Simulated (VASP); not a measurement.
# Rb3Be4Si4O14 (a cell with a defect) in VASP: further runs, part 3 of 3

VASP 6.6.1. The steps go on from the part before.

### Step 4. Single point, PBEsol

File INCAR:

```
SYSTEM = Rb3Be4Si4O14
ALGO     = Normal         ! electronic algorithm
EDIFF    = 1E-6           ! SCF threshold, eV
ENCUT    = 520            ! plane-wave cutoff, eV
GGA      = PS             ! functional
ISIF     = 2              ! what is computed and relaxed
ISMEAR   = -1             ! smearing method
LASPH    = .True.         ! aspherical terms in the spheres
LCHARG   = .False.        ! write CHGCAR
LREAL    = Auto         
LWAVE    = .False.        ! write WAVECAR
NBANDS   = 86             ! bands
NELECT   = 136.0        
NELM     = 80             ! most SCF steps
PREC     = Accurate       ! precision mode
SIGMA    = 0.05           ! smearing width, eV
```

File KPOINTS:

```
k-points
0
Gamma
  2 1 1
  0 0 0
```

File POSCAR:

```
Rb3Be4Si4O14
1.0
    5.3039250000      0.0000000000      0.0000000000
    0.0000000000      8.6078830000      0.0000000000
    0.0000000000      0.0000000000      9.1941650000
Rb Be Si O
3 4 4 14
Direct
    0.5652983404     -0.0535439434      0.4560066085
   -0.0876332150      0.0527539698     -0.1011184811
    0.4806063434      0.5254718262      0.5455851619
    0.5669574890      0.2555099785      0.8066964210
    1.0275597788      0.7468619172      0.3533436696
   -0.0339371315      0.2209602524      0.2822768571
    0.5248943000      0.7228141925      0.8582291051
    1.0317453584      0.7832239355      0.6842491950
    0.0478136474      0.1915337372      0.6229820761
    0.4807760291      0.3166864605      0.1412743844
    0.5132614055      0.6785756730      0.1841820328
    0.2709879947      0.7321312337      0.7685200342
    0.0104639489      0.2151632405      0.4505139945
    0.2638234892      0.7419594342      0.2738693508
    0.6844176718      0.2245964542      0.2347793410
    0.7278760541      0.2311369706      0.6599729285
   -0.0258676358     -0.0157181504      0.6377305606
    0.7624542202      0.7672966745      0.7541848553
    0.9841956664      0.7377307521      0.5206345546
    0.5032499517      0.4997744509      0.1640061931
    0.6023086676      0.2893510518      0.9581076694
    0.2001913677      0.2518505421      0.1787438011
    0.2889369665      0.2425451182      0.7192605310
    0.4851501482      0.7793902403      1.0103255706
    0.7873603039      0.7539600620      0.2611003827
```

Potentials or basis: VASP PAW PBE potentials, release 64 (Rb_sv, Be, Si, O).

On the command line:

```sh
cat potpaw_PBE.64/Rb_sv/POTCAR potpaw_PBE.64/Be/POTCAR potpaw_PBE.64/Si/POTCAR potpaw_PBE.64/O/POTCAR > POTCAR
mpirun -np 1 vasp_std > vasp.out
```

OUTCAR:

```text
SYSTEM = Rb3Be4Si4O14
   EDIFF = 1E-6
   ENCUT = 520
   GGA = PS
   ISIF = 2
   ISMEAR = -1
   LASPH = .True.
   LREAL = Auto
   NELECT = 136.0
   NELM = 80
   PREC = Accurate

 ion  position               nearest neighbor table
   1  0.565  0.946  0.456-  25 2.71  17 2.76  14 2.91  19 2.92   5 3.14  16 3.20  15 3.20  13 3.31
                            18 3.31  11 3.41   5 3.46   8 3.54   6 3.56  17 3.57  19 3.62   9 3.65
   2  0.912  0.053  0.899-  17 2.49   4 2.67  21 2.67  16 2.85   9 2.89  18 2.91  23 3.06   8 3.11
                            24 3.42  22 3.45   7 3.53  12 3.56  15 3.63   6 3.82  10 3.92   4 3.98
   3  0.481  0.525  0.546-  12 2.93  16 3.04  23 3.08  18 3.20  19 3.21  19 3.24  14 3.32   7 3.35
                             4 3.37   8 3.50  20 3.52   5 3.54  11 3.58  25 3.65   1 3.74   9 3.75
   4  0.567  0.256  0.807-  21 1.43  16 1.61  23 1.68   2 2.67   3 3.37   2 3.98
   5  0.028  0.747  0.353-  14 1.45  25 1.53  19 1.56   1 3.14   1 3.46   3 3.54   3 3.90
   6  0.966  0.221  0.282-  15 1.56  13 1.57  22 1.59   1 3.56   2 3.82
   7  0.525  0.723  0.858-  24 1.50  12 1.58  18 1.63   3 3.35   2 3.53
   8  0.032  0.783  0.684-  12 1.55  18 1.57  19 1.57  17 1.81   2 3.11   3 3.50   1 3.54   1 3.79
                             3 3.88
   9  0.048  0.192  0.623-  13 1.61  23 1.62  16 1.76  17 1.83   2 2.89   1 3.65   3 3.75   1 3.79
                             3 4.22
  10  0.481  0.317  0.141-  15 1.59  20 1.59  22 1.63  21 1.82  11 3.14   2 3.92   3 4.13   1 4.33
                             2 4.38
  11  0.513  0.679  0.184-  20 1.55  14 1.65  25 1.74  24 1.82  10 3.14   1 3.41   3 3.58
  12  0.271  0.732  0.769-   8 1.55   7 1.58   3 2.93   2 3.56   1 3.75
  13  0.010  0.215  0.451-   6 1.57   9 1.61   1 3.31   1 3.74   3 3.76
  14  0.264  0.742  0.274-   5 1.45  11 1.65   1 2.91   3 3.32
  15  0.684  0.225  0.235-   6 1.56  10 1.59   1 3.20   2 3.63
  16  0.728  0.231  0.660-   4 1.61   9 1.76   2 2.85   3 3.04   1 3.20
  17  0.974  0.984  0.638-   8 1.81   9 1.83   2 2.49   1 2.76   1 3.57
  18  0.762  0.767  0.754-   8 1.57   7 1.63   2 2.91   3 3.20   1 3.31
  19  0.984  0.738  0.521-   5 1.56   8 1.57   1 2.92   3 3.21   3 3.24   1 3.62
  20  0.503  0.500  0.164-  11 1.55  10 1.59   3 3.52
  21  0.602  0.289  0.958-   4 1.43  10 1.82   2 2.67
  22  0.200  0.252  0.179-   6 1.59  10 1.63   2 3.45
  23  0.289  0.243  0.719-   9 1.62   4 1.68   2 3.06   3 3.08   1 3.81
  24  0.485  0.779  0.010-   7 1.50  11 1.82   2 3.42
  25  0.787  0.754  0.261-   5 1.53  11 1.74   1 2.71   3 3.65

  LATTYP: Found a simple orthorhombic cell.
 ALAT       =     5.3039250000
 B/A-ratio  =     1.6229269833
 C/A-ratio  =     1.7334643684

  Lattice vectors:

 A1 = (   5.3039250000,   0.0000000000,   0.0000000000)
 A2 = (   0.0000000000,   8.6078830000,   0.0000000000)
 A3 = (   0.0000000000,   0.0000000000,   9.1941650000)

Analysis of symmetry for initial positions (statically):
=====================================================================
 Subroutine PRICEL returns:
 Original cell was already a primitive cell.

 Routine SETGRP: Setting up the symmetry group for a
 simple orthorhombic supercell.

 Subroutine GETGRP returns: Found  1 space group operations
 (whereof  1 operations were pure point group operations)
 out of a pool of  8 trial point group operations.

The static configuration has the point symmetry C_1 .

Analysis of symmetry for dynamics (positions and initial velocities):
=====================================================================
 Subroutine PRICEL returns:
 Original cell was already a primitive cell.

 Routine SETGRP: Setting up the symmetry group for a
 simple orthorhombic supercell.

 Subroutine GETGRP returns: Found  1 space group operations
[... 117 lines left out ...]
   PREC   = accura    normal or accurate (medium, high low for compatibility)
   ISTART =      0    job   : 0-new  1-cont  2-samecut
   ICHARG =      2    charge: 1-file 2-atom 10-const
   ISPIN  =      1    spin polarized calculation?
   LNONCOLLINEAR =      F non collinear calculations
   LSORBIT =      F    spin-orbit coupling
   LASPH  =      T    aspherical Exc in radial PAW
   ENCUT  =  520.0 eV  38.22 Ry    6.18 a.u.   9.86 16.00 17.10*2*pi/ulx,y,z
   NELM   =     80;   NELMIN=  2; NELMDL= -5     # of ELM steps
   EDIFF  = 0.1E-05   stopping-criterion for ELM
   LREAL  =      T    real-space projection
   EDIFFG = 0.1E-04   stopping-criterion for IOM
   NSW    =      0    number of steps for IOM
   IBRION =     -1    ionic relax: 0-MD 1-quasi-New 2-CG
   NFREE  =      0    steps in history (QN), initial steepest desc. (CG)
   ISIF   =      2    stress and relaxation
   ISYM   =      2    0-nonsym 1-usesym 2-fastsym
   POTIM  = 0.5000    time-step for ionic-motion
   TEBEG  =    0.0;   TEEND  =   0.0 temperature during run
   PSTRESS=    0.0 pullay stress
   NELECT =     136.0000    total number of electrons
   NUPDOWN=      -1.0000    fix difference up-down
   EMIN   =  10.00;   EMAX   =-10.00  energy-range for DOS
   EFERMI =   0.00;   METHOD = LEGACY
   ISMEAR =    -1;   SIGMA  =   0.05  broadening in eV -4-tet -1-fermi 0-gaus
   EFERMI_NEDOS =   21; number of points for ismear=-14 and -15
   IALGO  =     38    algorithm
   IMIX   =      4    mixing-type and parameters
     AMIX     =   0.40;   BMIX     =  1.00
     AMIX_MAG =   1.60;   BMIX_MAG =  1.00
  volume/ion in A,a.u.               =      16.79       113.31
  Fermi-wavevector in a.u.,A,eV,Ry     =   1.124396  2.124800 17.201375  1.264265
  Thomas-Fermi vector in A             =   2.261067
   LORBIT       =      0    0 simple, 1 ext, 2 COOP (PROOUT), +10 PAW based schemes
   GGA     = PS    functional components
   LHFCALC =     F    Hartree Fock is set to
   AEXX    =    0.0000 exact exchange contribution
   IVDW    =     0    specifies the selected vdW correction
   LEPSILON=     F    determine dielectric tensor
   LRPA    =     F    only Hartree local field effects (RPA)
 non-spin polarized calculation
  energy-cutoff  :      520.00
  volume of cell :      419.76
 maximum number of plane-waves:     11332
 NGX is ok and might be reduce to    40

 number of electron     135.9999985 magnetization

 Free energy of the ion-electron system (eV)
  ---------------------------------------------------
  ext. energy  EPLUGINS =         0.00000000
  ---------------------------------------------------
  free energy    TOTEN  =      -172.32778492 eV

  energy without entropy =     -172.32778492  energy(sigma->0) =     -172.32778492

 E-fermi :   1.3221     XC(G=0):  -8.1715

 val. band max:        0.1558455158   @ k =   0.0000   0.0000   0.0000
 cond. band min:       3.3785230324   @ k =   0.0000   0.0000   0.0000
 fundamental gap:      3.2226775166
 Fermi energy:         1.3220549581

 k-point     1 :       0.0000    0.0000    0.0000
  band No.  band energies     occupation
      1     -25.7460      2.00000
      2     -24.9400      2.00000
      3     -24.7615      2.00000
      4     -20.0135      2.00000
      5     -18.8461      2.00000
      6     -18.2375      2.00000
[... 72 lines left out ...]
     79       6.9572      0.00000
     80       7.3080      0.00000

 k-point     2 :       0.5000    0.0000    0.0000
  band No.  band energies     occupation
      1     -25.7449      2.00000
      2     -24.9388      2.00000
      3     -24.7594      2.00000
      4     -20.0057      2.00000
      5     -18.7407      2.00000
      6     -18.0492      2.00000
[... 72 lines left out ...]
     79       7.1912      0.00000
     80       7.2972      0.00000
 [bands above 80 left out]

------------------------ aborting loop because EDIFF is reached ----------------------------------------

  FORCE on cell =-STRESS in cart. coord.  units (eV):
  Direction    XX          YY          ZZ          XY          YZ          ZX
  --------------------------------------------------------------------------------------
  -------------------------------------------------------------------------------------
  Total       -6.5556361      4.6503930     -0.0674489     -4.6490540      4.8096274     -2.8306965
  in kB      -25.0218489     17.7498306     -0.2574420    -17.7447199     18.3576037    -10.8043308
  external PRESSURE =      -2.5098201 kB  Pullay stress =       0.0000000 kB

 VOLUME and BASIS-vectors are now :
 -----------------------------------------------------------------------------
  energy-cutoff  :      520.00
  volume of cell :      419.76
      direct lattice vectors                 reciprocal lattice vectors
     5.303925000  0.000000000  0.000000000     0.188539619  0.000000000  0.000000000
     0.000000000  8.607883000  0.000000000     0.000000000  0.116172583  0.000000000
     0.000000000  0.000000000  9.194165000     0.000000000  0.000000000  0.108764635

 POSITION                                       TOTAL-FORCE (eV/Angst)
 -----------------------------------------------------------------------------------
      2.99830      8.14698      4.19260        -0.184942      0.808239      0.315512
      4.83913      0.45410      8.26447         0.353664     -0.742698      2.492901
      2.54910      4.52320      5.01620         0.245159     -0.291076     -0.119616
      3.00710      2.19940      7.41690        -1.482208      0.280827     -3.260998
      0.14617      6.42890      3.24870        -1.463138     -0.542880      0.356058
      5.12392      1.90200      2.59530         0.420879      0.884610      0.229337
[... 17 lines left out ...]
      2.57320      6.70890      0.09493         0.911467     -2.367483      3.273735
      4.17610      6.49000      2.40060        -3.029249     -1.578786     -0.963309
 -----------------------------------------------------------------------------------
    total drift:                                0.000537     -0.007403     -0.006548

  FREE ENERGIE OF THE ION-ELECTRON SYSTEM (eV)
  ---------------------------------------------------
  free  energy   TOTEN  =      -172.3277849201 eV

  energy  without entropy=     -172.3277849200  energy(sigma->0) =     -172.32778492
```

Wall time 3.5 min (1 thread of AMD EPYC 7R13 (Zen 3), shared host); peak memory 0.4 GiB.

Results:

- Free energy: -172.3278 eV
- Largest force: 7.258 eV/Å

Forces on the atoms (eV/Å):
```
Rb  -0.185  0.808  0.316
Rb   0.354 -0.743  2.493
Rb   0.245 -0.291 -0.120
Be  -1.482  0.281 -3.261
Be  -1.463 -0.543  0.356
Be   0.421  0.885  0.229
Be   0.232  1.932 -0.769
Si  -1.827  3.714 -1.475
Si  -3.589 -2.822 -0.828
Si   0.350 -2.670 -2.760
Si   0.956  6.922 -1.960
O    1.379 -0.919  0.067
O    1.578  0.385 -0.900
O    2.776 -0.725 -0.244
O    1.206 -0.398  0.740
O    2.346  1.050  2.381
O    3.043  1.237  0.549
O   -2.507 -1.896  2.593
O    1.060 -2.258 -2.740
O    0.119 -0.967  0.237
O   -1.483  0.596  3.098
O   -0.042  0.234 -0.360
O   -1.370  0.133  0.048
O    0.911 -2.367  3.274
O   -3.029 -1.579 -0.963
```

Caveat: the k points lie up to 0.73 Å⁻¹ apart; the cell carries a net charge on a neutralising background, which shifts energy and pressure; the cell is charged against a uniform background, so pressure and absolute levels hang on convention; the atoms stand as in a frame of molecular dynamics; the PAW data sets were made with another functional, which shifts forces and pressure a little.
